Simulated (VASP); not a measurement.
# CoO: single point with PBEsol

Crystal: CoO.

```xyz
2
Lattice="-1.5080 1.5080 2.1072 1.5080 -1.5080 2.1072 1.5080 1.5080 -2.1072" Properties=species:S:1:pos:R:3 pbc="T T T"
Co    0.0000    0.0000    0.0000
O     0.0000    0.0000    2.1072
```

- Program: VASP 6.6.1
- Task: single point
- Functional: PBEsol
- Potentials or basis: VASP PAW PBE potentials, release 64 (Co_sv, O)
- Cutoff: 700 eV
- k mesh: 12 × 12 × 12
- Occupations: fermi-dirac, width 0.05 eV
- Spin: collinear spin, ferromagnetic start
- Starting moments: [1.71, 0.0] μB
- Dipole correction: no
- Further INCAR settings: ALGO = Normal; EDIFF = 1e-06; NBANDS = 22

- Pressure: -10.1 GPa
- Net moment: 2.94 μB per cell
- Site moments: Co +2.52; O +0.31 μB
- Valence electrons inside the program's atomic spheres: Co 14.87; O 4.96

Stress tensor (GPa, compression positive):
```
-10.25   0.00   0.00
  0.00 -10.25   0.00
  0.00   0.00  -9.89
```

Levels at points of the mesh, in eV from the Fermi level:
Spin up:
```tsv
k point	band 9	band 10	band 11	band 12	band 13	band 14	band 15	band 16	band 17	band 18
(0.00, 0.00, 0.00)	-3.29	-3.29	-3.21	-3.21	-3.11	0.82	16.50	17.85	17.85	17.89
(0.50, 0.00, 0.00)	-2.44	-2.41	-1.88	0.02	0.11	4.80	9.20	13.06	13.34	20.25
(0.50, 0.50, 0.00)	-4.09	-2.96	-2.43	-2.14	-2.11	5.67	9.56	11.47	15.51	15.71
(0.50, 0.50, 0.50)	-4.04	-2.94	-2.42	-2.15	-2.15	5.68	9.72	11.33	15.46	15.46
```
Spin down:
| k point | band 6 | band 7 | band 8 | band 9 | band 10 | band 11 | band 12 | band 13 | band 14 | band 15 |
| --- | --- | --- | --- | --- | --- | --- | --- | --- | --- | --- |
| (0.00, 0.00, 0.00) | -2.74 | -2.68 | -2.68 | -1.15 | -1.15 | -1.10 | -0.14 | -0.13 | 1.38 | 16.43 |
| (0.50, 0.00, 0.00) | -7.82 | -4.84 | -4.80 | -0.13 | -0.10 | 0.19 | 2.56 | 2.63 | 5.11 | 10.02 |
| (0.50, 0.50, 0.00) | -6.63 | -4.02 | -3.92 | -2.32 | 0.14 | 0.17 | 0.34 | 0.85 | 6.51 | 10.08 |
| (0.50, 0.50, 0.50) | -6.61 | -4.01 | -4.01 | -2.32 | 0.16 | 0.16 | 0.38 | 0.84 | 6.51 | 10.21 |

Run time: 4.8 min on 1 thread of AMD EPYC 7R13 Processor (Zen 3), on a shared host, peak memory 0.26 GiB.

Caveat: the cell stands under tension; the PAW data sets were made with another functional, which shifts forces and pressure a little; a cell with one magnetic atom can't hold antiferromagnetic order, which such compounds often take; semilocal functionals often make such compounds metallic where correlation or magnetic order opens a gap, which also shifts bond lengths. With open d or f shells a metallic result of PBEsol can be an artefact of self-interaction; +U or a hybrid may open a gap.
